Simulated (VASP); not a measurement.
Input of a VASP 6.6.1 run:

INCAR

```
SYSTEM = MoS2
PREC = Accurate ; ENCUT = 400
EDIFF = 1E-6 ; ISMEAR = 0
SIGMA = 0.1 ; LREAL = .FALSE.
LASPH = .TRUE. ; NELM = 120
ALGO = Normal ; ISIF = 2
LWAVE = .FALSE. ; LCHARG = .FALSE.
LDIPOL = .TRUE. ; IDIPOL = 3
DIPOL = 0.5 0.5 0.500 ; GGA = PE
IVDW = 12 ; NBANDS = 20
GGA_COMPAT = .FALSE. ; NELMDL = -8
```

The input KPOINTS:

```
regular mesh
0
G
  15 15 1
  0 0 0
```

File POSCAR:

```
MoS2
1.0
    3.1870000000      0.0000000000      0.0000000000
   -1.5935000000      2.7600229619      0.0000000000
    0.0000000000      0.0000000000     32.0000000000
Mo S
1 2
Direct
    0.0000000000      0.0000000000      0.5000000000
    0.3333333333      0.6666666667      0.5513906250
    0.6666666667      0.3333333333      0.4486093750
```

Potentials or basis: VASP PAW PBE potentials, release 64 (Mo_sv, S).

Command:

```console
$ cat potpaw_PBE.64/Mo_sv/POTCAR potpaw_PBE.64/S/POTCAR > POTCAR
$ mpirun -np 1 vasp_std > vasp.out
```

Q: Predict the dispersion energy per atom.

A: -0.308 eV.

Q: Estimate the band gap on the k mesh.

A: Zero (bands 13 and 14 overlap by 0.47 eV).

Forces in eV/Å, atoms in the order of the input:
```
Mo   0.000  0.000  0.000
S    0.000  0.000 -0.884
S    0.000  0.000  0.884
```

The PBE+D3(BJ) single point behind this (3 atoms in its input) took 3.3 min on one MPI rank of Intel Xeon (Emerald Rapids). The host was shared with other jobs.
